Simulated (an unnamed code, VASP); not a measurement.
# One calculation of Sn, two programs

INCAR

```
  PREC = Accurate
  ENCUT = 520
  EDIFF = 1E-7
  ISMEAR = 0
  SIGMA = 0.15
  LREAL = F
  LASPH = T
  NELM = 80
  ALGO = Fast
  ISIF = 2
  LWAVE = F
  LCHARG = F
  GGA = PS
  IVDW = 12
  NBANDS = 13
```

File KPOINTS:

```
regular mesh
0
Gamma
  24 24 24
```

POSCAR

```
Sn
1.0
   -1.8221530004      1.7391106926      1.9868244599
    1.8221530004     -1.7391106926      1.9868244599
    1.8221530004      1.7391106926     -1.9868244599
Sn
1
Direct
    0.0000000000      0.0000000000      0.0000000000
```

Input for the unnamed code:

```yaml
crystal:
  lattice:
    - [-1.8221530004, 1.7391106926, 1.9868244599]
    - [1.8221530004, -1.7391106926, 1.9868244599]
    - [1.8221530004, 1.7391106926, -1.9868244599]
  atoms:
    - { symbol: Sn, position: [0.0, 0.0, 0.0] }
basis:
  ecutwfc: 420
kpoints:
  mp_grid: { grid: [24, 24, 24] }
hamiltonian:
  xc: pbesol
  dispersion: d3bj
scf:
  occupations: { method: gaussian, width: 0.15 }
output:
  forces: true
  stress: true
  eigenvalues: true
```

Change from the starting cell: strain +0.0050 x Voigt [0, 1, 0, 0, 0, 0], atoms carried along.

Alike in both runs: task single point; functional PBEsol; dispersion D3(BJ); k mesh 24 × 24 × 24; occupations gaussian, width 0.15 eV; no spin polarisation.

```csv
,VASP,unnamed code
version,VASP 6.6.1,unnamed code
potentials or method,"VASP PAW PBE potentials, release 64 (Sn_d)","scalar-relativistic, plane waves, PAW"
plane-wave cutoff (eV),520,420
valence electrons in the cell,14,14
```

```tsv
	VASP	unnamed code	unnamed code less VASP
gap on the k mesh at the Fermi level (eV)	none	none	-
pressure (GPa)	-0.3	-0.3	+0.03
traceless stress, the component that is largest in VASP (GPa)	0.27	0.26	-0.005
```

VASP's potentials were made for PBE, not for PBEsol. A gap of «none» marks a metal or a gap that the smearing closes.

Cost of the runs:

- unnamed code: 31 s of wall time on 1 thread of an Arm Neoverse V1, started by `dft run input.yaml --threads 1 --pin off --max-ram 2560MiB --backend cpu --events-out ev --progress --plain --runs-dir out`.

Each run was timed once on a host shared with other jobs, which can slow it. A run may also have computed things that aren't shown. The unnamed code was a development build.
